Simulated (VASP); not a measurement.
Write the native input for VASP 6.6.1 that does the following.

| Property | Result |
| --- | --- |
| Task | relaxation of cell and atoms |
| Functional | LDA |
| Potentials or basis | VASP PAW LDA potentials, release 64 (Br) |
| Cutoff | 500 eV |
| k mesh | 16 × 16 × 15 |
| Occupations | fermi-dirac, width 0.1 eV |
| Spin | no spin polarisation |
| Target pressure | 79 GPa |
| Dipole correction | no |
| Further INCAR settings | ALGO = Normal; EDIFF = 1e-07; IBRION = 2; EDIFFG = -0.005; NSW = 32; ISIF = 3 |

The structure of Br lies in POSCAR:

```
Br
1.0
    2.7281450355      0.0000000000      0.0000000000
   -1.3640725177      2.3626429059      0.0000000000
    0.0000000000      0.0000000000      2.3541687926
Br
1
Direct
    0.0000000000      0.0000000000      0.0000000000
```

The input as run:

INCAR

```
ALGO = Normal ; EDIFF = 1E-7
EDIFFG = -0.005 ; ENCUT = 500
GGA_COMPAT = F ; IBRION = 2
ISIF = 3 ; ISMEAR = -1
LASPH = T ; LCHARG = F
LREAL = F ; LWAVE = F
NELM = 120 ; NELMIN = 4
NSW = 32 ; PREC = Accurate
PSTRESS = 790.0 ; SIGMA = 0.1
```

KPOINTS

```
k-points
0
Gamma
  16 16 15
```

Potentials or basis: VASP PAW LDA potentials, release 64 (Br).

Run with:

```console
$ cat potpaw_LDA.64/Br/POTCAR > POTCAR
$ mpirun -np 1 vasp_std > vasp.out
```

Results of the run:

```
Relaxed volume                                             : 15.20 Å³/atom
Relaxed cell                                               : a = 2.729 Å, b = 2.729 Å, c = 2.356 Å, α = 90.00°, β = 90.00°, γ = 120.00°
Space group after relaxing (to 0.1 Å)                      : P6/mmm (No. 191)
Energy change on relaxing (the run minimises the enthalpy) : -13.4 meV/atom
Ionic steps                                                : 3
Pressure after relaxing                                    : 79.0 GPa
Band gap on the k mesh                                     : zero (an odd number of electrons rules out a gap without spin polarisation)
```

Caveat: the cell is relaxed towards a set pressure, so the run minimises the enthalpy, not the energy; an odd number of electrons without spin polarisation forces a metal; a magnetic or distorted state may lie lower.

Run time: 29 s on 1 thread of Intel Xeon 8481C, on a shared host, peak memory 0.14 GiB.
